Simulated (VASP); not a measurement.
# CoSi2 in VASP: single point with PBEsol

Aim: the single point of CoSi2 with PBEsol.

All numbers are computed with VASP 6.6.1; they aren't measurements. Logs are shortened: lines on timing, memory, paths and dates and some standing lists are left out, and cuts for length are marked.

## 1. The cell of the first run

The typed cell holds 3 atoms: a = 3.757 Å, b = 3.756 Å, c = 3.757 Å, α = 60.00°, β = 60.00°, γ = 60.00°.

## 2. Single point, PBEsol

INCAR reads:

```
  PREC = Accurate
  ENCUT = 520
  EDIFF = 1E-6
  ISMEAR = 0
  SIGMA = 0.15
  LREAL = False
  LASPH = True
  NELM = 60
  ALGO = Normal
  ISIF = 2
  LWAVE = False
  LCHARG = False
  GGA = PS
  NBANDS = 16
```

KPOINTS reads:

```
regular mesh
0
Gamma
  12 12 12
```

POSCAR reads:

```
CoSi2
1.0
    0.0000353699      2.6565293867      2.6563189212
    2.6561766922      0.0001185865      2.6562357046
    2.6562247824      2.6564942603      0.0000704963
Co Si
1 2
Direct
    0.0000005201      0.0000004730      0.0000001724
    0.2500209665      0.2499280034      0.2499812476
    0.7499785134      0.7500715237      0.7500185799
```

Potentials or basis: VASP PAW PBE potentials, release 64 (Co, Si).

On the command line:

```console
> cat potpaw_PBE.64/Co/POTCAR potpaw_PBE.64/Si/POTCAR > POTCAR
> mpirun -np 1 vasp_std > vasp.out
```

OUTCAR:

```text
PREC = Accurate
   ENCUT = 520
   EDIFF = 1E-6
   ISMEAR = 0
   LREAL = False
   LASPH = True
   NELM = 60
   ISIF = 2
   GGA = PS

 ion  position               nearest neighbor table
   1  0.000  0.000  0.000-   2 2.30   3 2.30   3 2.30   2 2.30   3 2.30   2 2.30   3 2.30   2 2.30

   2  0.250  0.250  0.250-   1 2.30   1 2.30   1 2.30   1 2.30   3 2.66   3 2.66   3 2.66   3 2.66
                             3 2.66   3 2.66
   3  0.750  0.750  0.750-   1 2.30   1 2.30   1 2.30   1 2.30   2 2.66   2 2.66   2 2.66   2 2.66
                             2 2.66   2 2.66

  LATTYP: Found a base centered monoclinic cell.
 ALAT       =     6.5065584546
 B/A-ratio  =     0.5773345227
 C/A-ratio  =     1.4141698453
 COS(beta)  =    -0.9428020266

  Lattice vectors:

 A1 = (   2.6561413223,  -2.6564108002,  -0.0000832166)
 A2 = (  -0.0000480902,  -2.6563756738,   2.6561652083)
 A3 = (  -5.3122699243,   5.3126678875,  -5.3123176963)

Analysis of symmetry for initial positions (statically):
=====================================================================
 Subroutine PRICEL returns:
 Original cell was already a primitive cell.

 Routine SETGRP: Setting up the symmetry group for a
 base centered monoclinic supercell.

 Subroutine GETGRP returns: Found  2 space group operations
 (whereof  2 operations were pure point group operations)
 out of a pool of  4 trial point group operations.

The static configuration has the point symmetry S_2 .

Analysis of symmetry for dynamics (positions and initial velocities):
=====================================================================
 Subroutine PRICEL returns:
 Original cell was already a primitive cell.

 Routine SETGRP: Setting up the symmetry group for a
 base centered monoclinic supercell.

 Subroutine GETGRP returns: Found  2 space group operations
 (whereof  2 operations were pure point group operations)
 out of a pool of  4 trial point group operations.

The dynamic configuration has the point symmetry S_2 .

 Subroutine INISYM returns: Found  2 space group operations
 (whereof  2 operations are pure point group operations),
 and found     1 'primitive' translations

----------------------------------------------------------------------------------------

                                     Primitive cell

  volume of cell :      37.4850

  direct lattice vectors                    reciprocal lattice vectors
     0.000035370  2.656529387  2.656318921    -0.188242545  0.188218454  0.188229960
     2.656176692  0.000118587  2.656235705     0.188243446 -0.188229346  0.188241753
     2.656224782  2.656494260  0.000070496     0.188236631  0.188223432 -0.188240852

  length of vectors
     3.756751069  3.756442832  3.756659667     0.326024477  0.326038095  0.326030225

  position of ions in fractional coordinates (direct lattice)
     0.000000520  0.000000473  0.000000172
     0.250020967  0.249928003  0.249981248
     0.749978513  0.750071524  0.750018580

  ion indices of the primitive-cell ions
   primitive index   ion index
                 1           1
                 2           2
                 3           3

----------------------------------------------------------------------------------------

 KPOINTS: regular mesh

Automatic generation of k-mesh.
 Grid dimensions read from file:
 generate k-points for:   12   12   12

 Generating k-lattice:

  Cartesian coordinates                     Fractional coordinates (reciprocal lattice)
    -0.015686879  0.015684871  0.015685830     0.083333333  0.000000000 -0.000000000
     0.015686954 -0.015685779  0.015686813    -0.000000000  0.083333333  0.000000000
     0.015686386  0.015685286 -0.015686738     0.000000000  0.000000000  0.083333333

  Length of vectors
     0.027168706  0.027169841  0.027169185

  Shift w.r.t. Gamma in fractional coordinates (k-lattice)
     0.000000000  0.000000000  0.000000000

 Subroutine IBZKPT returns following result:
 ===========================================

 Found    868 irreducible k-points:

 Following reciprocal coordinates:
            Coordinates               Weight
  0.000000  0.000000  0.000000      1.000000
  0.083333  0.000000  0.000000      2.000000
  0.000000  0.000000 -0.083333      2.000000
  0.166667  0.000000  0.000000      2.000000
  0.000000  0.000000 -0.166667      2.000000
  0.250000 -0.000000  0.000000      2.000000
[... 16 lines left out ...]
  0.416667  0.083333  0.000000      2.000000
  0.000000 -0.083333 -0.416667      2.000000
 [... further k-points ...]
   k-points           NKPTS =    868   k-points in BZ     NKDIM =    868   number of bands    NBANDS=     16
   number of dos      NEDOS =    301   number of ions     NIONS =      3
   total plane-waves  NPLWV =  21952
   dimension x,y,z NGX =    28 NGY =   28 NGZ =   28
   dimension x,y,z NGXF=    56 NGYF=   56 NGZF=   56
   ions per type =               1   2
   NGX,Y,Z   is equivalent  to a cutoff of  12.39, 12.39, 12.39 a.u.
   NGXF,Y,Z  is equivalent  to a cutoff of  24.78, 24.78, 24.78 a.u.
 SYSTEM =  unknown system
   PREC   = accura    normal or accurate (medium, high low for compatibility)
   ISTART =      0    job   : 0-new  1-cont  2-samecut
   ICHARG =      2    charge: 1-file 2-atom 10-const
   ISPIN  =      1    spin polarized calculation?
   LNONCOLLINEAR =      F non collinear calculations
   LSORBIT =      F    spin-orbit coupling
   LASPH  =      T    aspherical Exc in radial PAW
   ENCUT  =  520.0 eV  38.22 Ry    6.18 a.u.   6.99  6.98  6.98*2*pi/ulx,y,z
   NELM   =     60;   NELMIN=  2; NELMDL= -5     # of ELM steps
   EDIFF  = 0.1E-05   stopping-criterion for ELM
   LREAL  =      F    real-space projection
   EDIFFG = 0.1E-04   stopping-criterion for IOM
   NSW    =      0    number of steps for IOM
   IBRION =     -1    ionic relax: 0-MD 1-quasi-New 2-CG
   NFREE  =      0    steps in history (QN), initial steepest desc. (CG)
   ISIF   =      2    stress and relaxation
   ISYM   =      2    0-nonsym 1-usesym 2-fastsym
   POTIM  = 0.5000    time-step for ionic-motion
   TEBEG  =    0.0;   TEEND  =   0.0 temperature during run
   PSTRESS=    0.0 pullay stress
   NELECT =      17.0000    total number of electrons
   NUPDOWN=      -1.0000    fix difference up-down
   EMIN   =  10.00;   EMAX   =-10.00  energy-range for DOS
   EFERMI =   0.00;   METHOD = LEGACY
   ISMEAR =     0;   SIGMA  =   0.15  broadening in eV -4-tet -1-fermi 0-gaus
   EFERMI_NEDOS =   21; number of points for ismear=-14 and -15
   IALGO  =     38    algorithm
   IMIX   =      4    mixing-type and parameters
     AMIX     =   0.40;   BMIX     =  1.00
     AMIX_MAG =   1.60;   BMIX_MAG =  1.00
  volume/ion in A,a.u.               =      12.50        84.32
  Fermi-wavevector in a.u.,A,eV,Ry     =   1.257782  2.376863 21.524615  1.582015
  Thomas-Fermi vector in A             =   2.391424
   LORBIT       =      0    0 simple, 1 ext, 2 COOP (PROOUT), +10 PAW based schemes
   GGA     = PS    functional components
   LHFCALC =     F    Hartree Fock is set to
   AEXX    =    0.0000 exact exchange contribution
   IVDW    =     0    specifies the selected vdW correction
   LEPSILON=     F    determine dielectric tensor
   LRPA    =     F    only Hartree local field effects (RPA)
 non-spin polarized calculation
 Gauss-broadening in eV      SIGMA  =   0.15
  energy-cutoff  :      520.00
  volume of cell :       37.49
 maximum number of plane-waves:      1036
   NGX = 13   NGY = 13   NGZ = 13

 number of electron      17.0000005 magnetization

 Free energy of the ion-electron system (eV)
  ---------------------------------------------------
  ext. energy  EPLUGINS =         0.00000000
  ---------------------------------------------------
  free energy    TOTEN  =       -20.98808714 eV

  energy without entropy =      -20.97784548  energy(sigma->0) =      -20.98296631

 E-fermi :  10.3103     XC(G=0): -11.9677

 val. band max:       10.2997828303   @ k =   0.4167   0.2500   0.0833
 cond. band min:      10.3406435203   @ k =  -0.3333   0.0833   0.0833
 fundamental gap:      0.0408606900
 Fermi energy:        10.3102719207

 k-point     1 :       0.0000    0.0000    0.0000
  band No.  band energies     occupation
      1      -2.9808      2.00000
      2       6.1359      2.00000
      3       6.1361      2.00000
      4       6.1369      2.00000
      5       8.3404      2.00000
      6       8.3408      2.00000
[... 8 lines left out ...]
     15      16.0935      0.00000
     16      16.0941      0.00000

 k-point     2 :       0.0833    0.0000    0.0000
  band No.  band energies     occupation
      1      -2.8733      2.00000
      2       5.8846      2.00000
      3       6.1743      2.00000
      4       6.1751      2.00000
      5       8.3074      2.00000
      6       8.3078      2.00000
[... 8 lines left out ...]
     15      15.7360      0.00000
     16      15.8922      0.00000

 k-point     3 :       0.0000    0.0000   -0.0833
  band No.  band energies     occupation
      1      -2.8733      2.00000
      2       5.8849      2.00000
      3       6.1743      2.00000
      4       6.1749      2.00000
      5       8.3074      2.00000
      6       8.3079      2.00000
[... 8 lines left out ...]
     15      15.7359      0.00000
     16      15.8916      0.00000

 k-point     4 :       0.1667    0.0000    0.0000
  band No.  band energies     occupation
      1      -2.5525      2.00000
      2       5.2051      2.00000
      3       6.2795      2.00000
      4       6.2801      2.00000
      5       8.2355      2.00000
      6       8.2359      2.00000
[... 8 lines left out ...]
     15      15.9281      0.00000
     16      16.7479      0.00000
[... 324 lines left out ...]
 k-point    22 :       0.0000   -0.0833   -0.3333
  band No.  band energies     occupation
      1      -1.4719      2.00000
      2       3.5157      2.00000
      3       6.4081      2.00000
      4       6.5098      2.00000
      5       7.8507      2.00000
      6       8.4601      2.00000
[... 8 lines left out ...]
     15      18.9470      0.00000
     16      19.4312      0.00000

 k-point    23 :       0.4167    0.0833    0.0000
  band No.  band energies     occupation
      1      -0.6353      2.00000
      2       2.3442      2.00000
      3       6.5265      2.00000
      4       6.5323      2.00000
      5       7.8992      2.00000
      6       8.3626      2.00000
[... 8 lines left out ...]
     15      20.3113      0.00000
     16      20.7992      0.00000

 k-point    24 :       0.0000   -0.0833   -0.4167
  band No.  band energies     occupation
      1      -0.6353      2.00000
      2       2.3444      2.00000
      3       6.5261      2.00000
      4       6.5318      2.00000
      5       7.8997      2.00000
      6       8.3630      2.00000
[... 8 lines left out ...]
     15      20.3111      0.00000
     16      20.7996      0.00000

 [... further k-points ...]

------------------------ aborting loop because EDIFF is reached ----------------------------------------

  FORCE on cell =-STRESS in cart. coord.  units (eV):
  Direction    XX          YY          ZZ          XY          YZ          ZX
  --------------------------------------------------------------------------------------
  -------------------------------------------------------------------------------------
  Total        0.0034382      0.0009636      0.0028930      0.0013550      0.0023515      0.0000639
  in kB        0.1469530      0.0411857      0.1236536      0.0579143      0.1005053      0.0027308
  external PRESSURE =       0.1039308 kB  Pullay stress =       0.0000000 kB

 VOLUME and BASIS-vectors are now :
 -----------------------------------------------------------------------------
  energy-cutoff  :      520.00
  volume of cell :       37.49
      direct lattice vectors                 reciprocal lattice vectors
     0.000035370  2.656529387  2.656318921    -0.188242545  0.188218454  0.188229960
     2.656176692  0.000118587  2.656235705     0.188243446 -0.188229346  0.188241753
     2.656224782  2.656494260  0.000070496     0.188236631  0.188223432 -0.188240852

 POSITION                                       TOTAL-FORCE (eV/Angst)
 -----------------------------------------------------------------------------------
      0.00000      0.00000      0.00000        -0.000000     -0.000000     -0.000000
      1.32787      1.32829      1.32802         0.002395     -0.000038      0.001347
      3.98457      3.98485      3.98460        -0.002395      0.000038     -0.001347
 -----------------------------------------------------------------------------------
    total drift:                               -0.000157     -0.000169     -0.000242

  FREE ENERGIE OF THE ION-ELECTRON SYSTEM (eV)
  ---------------------------------------------------
  free  energy   TOTEN  =       -20.9880871368 eV

  energy  without entropy=      -20.9778454775  energy(sigma->0) =      -20.98296631
```

Wall time 9.9 min (1 thread of Intel Xeon 8259CL, shared host); peak memory 0.58 GiB.

Results:

| Quantity | Value |
| --- | --- |
| Free energy | -20.9881 eV |
| Pressure | 0.0 GPa |
| Band gap on the k mesh | zero (an odd number of electrons rules out a gap without spin polarisation) |

Forces on the atoms (eV/Å):
```
Co   0.000  0.000  0.000
Si   0.002  0.000  0.001
Si  -0.002  0.000 -0.001
```

Caveat: the PAW data sets were made with another functional, which shifts forces and pressure a little; the run has no spin polarisation. Spin polarisation is off, so any magnetic state and its effect on volume and gap are missing.
